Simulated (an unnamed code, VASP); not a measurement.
**One calculation of Ag, two programs**

The input INCAR:

```
SYSTEM = Ag
PREC = Accurate
ENCUT = 520
EDIFF = 1E-6
ISMEAR = 0
SIGMA = 0.15
LREAL = .False.
LASPH = .True.
NELM = 100
ALGO = Fast
ISIF = 2
LWAVE = .False.
LCHARG = .False.
GGA = PE
NBANDS = 18
```

KPOINTS

```
Automatic mesh
0
Gamma
  24 24 12
  0 0 0
```

The input POSCAR:

```
Ag
1.0
    2.9299980804      0.0000000000      0.0000000000
   -1.4649990402      2.5374527707      0.0000000000
    0.0000000000      0.0000000000      4.7900000000
Ag
2
Direct
    0.3333333333      0.6666666667      0.2500000000
    0.6666666667      0.3333333333      0.7500000000
```

Input for the unnamed code:

```yaml
crystal:
  lattice:
    - [2.9299980804, 0.0, 0.0]
    - [-1.4649990402, 2.5374527707, 0.0]
    - [0.0, 0.0, 4.79]
  atoms:
    - { symbol: Ag, position: [0.3333333333, 0.6666666667, 0.25] }
    - { symbol: Ag, position: [0.6666666667, 0.3333333333, 0.75] }
basis:
  ecutwfc: 420
kpoints:
  mp_grid: { grid: [24, 24, 12] }
hamiltonian:
  xc: pbe
scf:
  occupations: { method: gaussian, width: 0.15 }
output:
  forces: true
  stress: true
  eigenvalues: true
```

Alike in both runs: task single point; functional PBE; k mesh 24 × 24 × 12; occupations gaussian, width 0.15 eV; no spin polarisation.

```csv
,VASP,unnamed code
version,VASP 6.6.1,unnamed code
potentials or method,"VASP PAW PBE potentials, release 64 (Ag)","scalar-relativistic, plane waves, PAW"
plane-wave cutoff (eV),520,420
valence electrons in the cell,22,38
```

```csv
,VASP,unnamed code,unnamed code less VASP
gap on the k mesh at the Fermi level (eV),none,none,-
pressure (GPa),0.3,0.3,+0.04
"traceless stress, the component that is largest in VASP (GPa)",0.30,0.30,+0.004
```

A gap of «none» marks a metal or a gap that the smearing closes. VASP's potentials hold 22 valence electrons a cell and the unnamed code's 38, so a difference there can come from the potentials and not from the codes.

Run times:

|  | unnamed code | VASP |
| --- | --- | --- |
| wall time | 15 s | not given |
| run on | 1 thread | 1 core |
| processor | Intel Xeon Platinum 8259CL (Skylake/Cascade Lake) | Intel Xeon Platinum 8259CL (Skylake/Cascade Lake) |
| launch command | `dft run input.yaml --threads 1 --pin off --max-ram 2560MiB --backend cpu --events-out ev --progress --plain --runs-dir out` | `mpirun -np 1 vasp_std > vasp.out` |

Each time is that of a single run on a shared host, so it is rough. A time includes anything else that the run computed. The unnamed code was a development build.
